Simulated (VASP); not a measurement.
The system is FeSb.

```
CELL_PARAMETERS angstrom
3.70508 0.00000 0.00000
-1.85254 3.20869 0.00000
0.00000 0.00000 4.68154
ATOMIC_POSITIONS crystal
Fe 0.00000 0.00000 0.00000
Fe 0.00000 0.00000 0.50000
Sb 0.33333 0.66667 0.25000
Sb 0.66667 0.33333 0.75000
```

Base run:

| Quantity | Value |
| --- | --- |
| Program | VASP 6.6.1 |
| Functional | LDA |
| Potentials or basis | VASP PAW LDA potentials, release 64 (Fe, Sb) |
| Cutoff | 520 eV |
| k mesh | 8 × 8 × 6 |
| Occupations | fermi-dirac, width 0.1 eV |
| Spin | no spin polarisation |

Its results: pressure 33.6 GPa.

Task: The run is repeated on the same cell with these changes: spin from no spin polarisation to collinear spin, ferromagnetic start; further incar settings from ALGO = Normal; EDIFF = 1e-06; NBANDS = 21 to ALGO = Normal; EDIFF = 1e-06; NBANDS = 25. What comes out?

Result: Pressure 34.2 GPa; net moment 1.14 μB per cell; site moments Fe +0.60; Sb -0.03 μB.

Caveats: the cell stands under pressure; the run started ferromagnetic, and an antiferromagnetic order may lie lower in energy (at least some runs).

Of two timed runs behind this (LDA single point; inputs of 4 atoms), the shorter took 68 s of wall time and the longer 2.5 min, on one MPI rank of Intel Xeon Platinum 8175M (Skylake/Cascade Lake). Launch command: `mpirun -np 1 vasp_std > vasp.out`. The hosts were shared with other jobs, which can slow a run.
